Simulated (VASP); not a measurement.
A run of VASP 6.6.1 is set up as follows.

Contents of INCAR:

```
PREC = Accurate ; ENCUT = 400
EDIFF = 1E-8 ; ISMEAR = -1
SIGMA = 0.03 ; LREAL = False
LASPH = True ; NELM = 120
ALGO = Normal ; ISIF = 2
LWAVE = False ; LCHARG = False
GGA = RE ; LEFG = True
NBANDS = 9 ; GGA_COMPAT = False
```

KPOINTS

```
regular mesh
0
Gamma
  11 11 11
```

POSCAR

```
Te
1.0
    3.1352754966      0.0000000000      0.0000000000
    0.0000000000      3.1352754966      0.0000000000
    0.0000000000      0.0000000000      3.1352754966
Te
1
Direct
    0.0000000000      0.0000000000      0.0000000000
```

Potentials or basis: VASP PAW PBE potentials, release 64 (Te).

Launch:

```console
$ cat potpaw_PBE.64/Te/POTCAR > POTCAR
$ mpirun -np 1 vasp_std > vasp.out
```

(1) What does it give for the pressure?

(2) Predict the band gap on the k mesh.

Answers

(1) 4.5 GPa.

(2) zero (bands 3 and 4 overlap by 5.81 eV).

Caveat: the cell stands under pressure; the PAW data sets were made with another functional, which shifts forces and pressure a little; spin-orbit coupling is left out, which moves the levels of the heavy elements.

The VASP run behind this needed 12 s on one MPI rank of Intel Xeon 8259CL. The host was shared with other jobs.
